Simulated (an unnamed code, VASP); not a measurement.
# CoO: VASP beside the unnamed code

```xyz
4
Lattice="3.1976 0.0000 0.0000 -1.5988 2.7692 0.0000 0.0000 0.0000 5.2287" Properties=species:S:1:pos:R:3 pbc="T T T"
Co    0.0000    0.0000    0.0182
Co    0.0000    1.8462    2.6319
O     0.0000    0.0000    1.9430
O     0.0000    1.8462    4.5571
```

Alike in both runs: task single point; functional PBEsol; k mesh 18 × 18 × 10; occupations gaussian, width 0.1 eV; collinear spin.

|  | VASP | unnamed code |
| --- | --- | --- |
| version | VASP 6.6.1 | unnamed code |
| potentials or method | VASP PAW PBE potentials, release 64 (Co, O) | scalar-relativistic, plane waves, PAW |
| plane-wave cutoff (eV) | 520 | 420 |
| valence electrons in the cell | 30 | 46 |

```csv
,VASP,unnamed code,unnamed code less VASP
gap on the k mesh at the Fermi level (eV),none,none,-
pressure (GPa),-10.0,-9.8,+0.20
"traceless stress, the component that is largest in VASP (GPa)",1.20,1.25,+0.051
rms of the force components (eV/Å),0.061,0.064,+0.0028
net moment per atom (μB),0.00,0.00,0.000
size of the moment on the site where the two differ most (μB),2.24,2.09,-0.148
```

VASP's potentials were made for PBE, not for PBEsol. Site moments also hang on the region over which each program counts them. Atom by atom the forces differ by 0.003 eV/Å (rms over components). A gap of «none» marks a metal or a gap that the smearing closes. VASP's potentials hold 30 valence electrons a cell and the unnamed code's 46, so a difference there can come from the potentials and not from the codes.

How long it took:

|  | VASP | unnamed code |
| --- | --- | --- |
| wall time | not given | 198 s |
| run on | 2 cores (one MPI rank each) | 1 thread |
| processor | Intel Xeon Platinum 8488C (Sapphire Rapids) | Intel Xeon Platinum 8259CL (Skylake/Cascade Lake) |
| launch command | `mpirun -np 2 vasp_std > vasp.out` | `dft run input.yaml --threads 1 --pin off --max-ram 2560MiB --backend cpu --events-out ev --progress --plain --runs-dir out` |

Each run was timed once on a host shared with other jobs, which can slow it. A run may also have computed things that aren't shown. The unnamed code was a development build.
